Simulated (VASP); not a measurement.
Crystal: CsHSO3.

```
Cs H S O
1.0
     3.25125    1.87711    2.85821
    -3.25125    1.87711    2.85821
     0.00000   -3.75421    2.85821
Cs H S O
1 1 1 3
Direct
  0.99569 0.99569 0.99569
  0.59737 0.59737 0.59737
  0.43925 0.43925 0.43925
  0.51919 0.14092 0.51919
  0.51919 0.51919 0.14092
  0.14092 0.51919 0.51919
```

Base run:

```yaml
Program: VASP 6.6.1
Functional: PBEsol
Potentials_or_basis: VASP PAW PBE potentials, release 64 (Cs_sv, H, S, O)
Cutoff: 600 eV
k_mesh: 6 × 6 × 6
Occupations: gaussian, width 0.01 eV
Spin: no spin polarisation
```

Its results: band gap on the k mesh 5.76 eV; pressure -1.4 GPa; largest force 0.173 eV/Å.

The run is repeated on the same cell with these changes: k mesh from 6 × 6 × 6 to 5 × 5 × 5. What comes out?

Band gap on the k mesh 5.82 eV (least direct gap 5.92 eV); pressure -1.4 GPa; largest force 0.173 eV/Å.

Caveats: the PAW data sets were made with another functional, which shifts forces and pressure a little; spin-orbit coupling is left out, which moves the levels of the heavy elements.

A k mesh can miss the band edges.

Run times: of two timed runs behind this (PBEsol single point; inputs of 6 atoms), the shorter took 89 s of wall time and the longer 2.2 min, on one MPI rank of Intel Xeon 8481C. Launch command: `mpirun -np 1 vasp_std > vasp.out`. The hosts were shared, so the times are rough.
